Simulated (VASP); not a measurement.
The system is AlCo (CsCl type).

```
Co Al
1.0
     2.78721    0.00000    0.00000
     0.00000    2.78721    0.00000
     0.00000    0.00000    2.78721
Co Al
1 1
Direct
  0.00000 0.00000 0.00000
  0.50000 0.50000 0.50000
```

| Item | Value |
| --- | --- |
| Program | VASP 6.6.1 |
| Task | relaxation of cell and atoms |
| Functional | PBE |
| Potentials or basis | VASP PAW PBE potentials, release 64 (Co, Al) |
| Cutoff | 600 eV |
| k mesh | 16 × 16 × 16 |
| Occupations | fermi-dirac, width 0.1 eV |
| Spin | no spin polarisation |

At the start: pressure 14.3 GPa; volume 10.83 Å³/atom.

**Question.** Where does the relaxation end?

**Answer.** Over 16 steps the energy falls by 32.6 meV/atom and the volume is 11.60 Å³/atom (+7.1 %); space group Pm-3m (No. 221, to 0.1 Å) before and after.

The path:
```tsv
step	energy change (eV)	largest force (eV/Å)	pressure (GPa)	volume (Å³)
1	0.0000	0.0000	14.34	21.65
2	-0.0089	0.0000	-10.42	24.83
3	-0.0651	0.0000	-0.11	23.22
4	-0.0651	0.0000	0.15	23.19
5	-0.0651	0.0000	0.14	23.19
6	-0.0651	0.0000	0.13	23.19
7	-0.0651	0.0000	0.13	23.19
8	-0.0651	0.0000	0.13	23.19
9	-0.0651	0.0000	0.13	23.19
10	-0.0651	0.0000	0.13	23.19
11	-0.0651	0.0000	0.13	23.19
12	-0.0651	0.0000	0.13	23.19
13	-0.0651	0.0000	0.12	23.19
14	-0.0651	0.0000	0.11	23.19
15	-0.0651	0.0000	0.09	23.19
16	-0.0651	0.0000	0.04	23.20
```

Final structure:
```
CELL_PARAMETERS angstrom
2.85207 0.00000 0.00000
0.00000 2.85207 0.00000
0.00000 0.00000 2.85207
ATOMIC_POSITIONS crystal
Co 0.00000 0.00000 0.00000
Al 0.50000 0.50000 0.50000
```

Caveat: the run has no spin polarisation.

The PBE cell relaxation behind this (2 atoms in its input) needed 2.8 min on one MPI rank of Intel Xeon 8481C. Launch command: `mpirun -np 1 vasp_std > vasp.out`. The host was shared with other jobs, which can slow a run.
